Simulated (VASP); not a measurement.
Nb:

```xyz
1
Lattice="0.0000 2.0604 2.0604 2.0604 0.0000 2.0604 2.0604 2.0604 0.0000" Properties=species:S:1:pos:R:3 pbc="T T T"
Nb    0.0000    0.0000    0.0000
```

This isn't the form of Nb at room conditions, which is bcc.

| Item | Value |
| --- | --- |
| Program | VASP 6.6.1 |
| Task | relaxation of cell and atoms |
| Functional | PBEsol |
| Potentials or basis | VASP PAW PBE potentials, release 64 (Nb_sv) |
| Cutoff | 500 eV |
| k mesh | 17 × 17 × 17 |
| Occupations | fermi-dirac, width 0.1 eV |
| Spin | no spin polarisation |

At the start: pressure 6.4 GPa; volume 17.49 Å³/atom.

Q: How do energy, volume and symmetry change on relaxing?

A: Over 4 steps the energy falls by 11.9 meV/atom and the volume is 18.10 Å³/atom (+3.5 %); space group Fm-3m (No. 225, to 0.1 Å) before and after.

The path:
| step | energy change (eV) | largest force (eV/Å) | pressure (GPa) | volume (Å³) |
| --- | --- | --- | --- | --- |
| 1 | 0.0000 | 0.0000 | 6.43 | 17.49 |
| 2 | 0.0292 | 0.0000 | -10.21 | 19.33 |
| 3 | -0.0119 | 0.0000 | -0.12 | 18.12 |
| 4 | -0.0119 | 0.0000 | 0.01 | 18.10 |

Final structure:
```cif
data_structure
_symmetry_space_group_name_H-M 'P 1'
_symmetry_Int_Tables_number 1
_cell_length_a 2.9474
_cell_length_b 2.9474
_cell_length_c 2.9474
_cell_angle_alpha 60.000
_cell_angle_beta 60.000
_cell_angle_gamma 60.000
_cell_volume 18.10
loop_
_atom_site_label
_atom_site_type_symbol
_atom_site_fract_x
_atom_site_fract_y
_atom_site_fract_z
_atom_site_occupancy
Nb1 Nb 0.00000 0.00000 0.00000 1
```

Caveat: the PAW data sets were made with another functional, which shifts forces and pressure a little.

The PBEsol cell relaxation behind this took 95 s on one MPI rank of Intel Xeon 8481C. The command was `mpirun -np 1 vasp_std > vasp.out`. The host was shared, so the time is rough.
